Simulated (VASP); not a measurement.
AsH3: single point with LDA

The system is AsH3, in a box.

```
As H
1.0
    12.55720    0.00000    0.00000
     0.00000   13.05720    0.00000
     0.00000    0.00000   13.55720
As H
1 3
Direct
  0.52626 0.50960 0.45784
  0.52906 0.41284 0.52176
  0.55112 0.57664 0.54772
  0.40638 0.52143 0.47567
```

* Program: VASP 6.6.1
* Task: single point
* Functional: LDA
* Potentials or basis: VASP PAW LDA potentials, release 64 (As_d, H)
* Cutoff: 400 eV
* k mesh: 1 × 1 × 1
* Occupations: gaussian, width 0.005 eV
* Spin: no spin polarisation
* Dipole correction: no
* Further INCAR settings: ALGO = Normal; EDIFF = 1e-06; NBANDS = 17; NELMDL = -8

| Item | Value |
| --- | --- |
| Largest force | 0.087 eV/Å |
| Gap between the frontier levels | 6.01 eV |

Forces in eV/Å, atoms in the order of the input:
```
As  -0.035 -0.010  0.064
H   -0.015  0.079 -0.027
H   -0.035 -0.059 -0.050
H    0.085 -0.011  0.013
```

Levels at points of the mesh, in eV from the valence-band top:
```tsv
k point	band 7	band 8	band 9	band 10	band 11	band 12
(0.00, 0.00, 0.00)	-1.94	-1.94	0.00	6.01	6.39	6.40
```

Run time: 88 s on 1 thread of Intel(R) Xeon(R) Platinum 8259CL CPU @ 2.50GHz (Skylake/Cascade Lake), with other jobs on the host, peak memory 0.76 GiB.
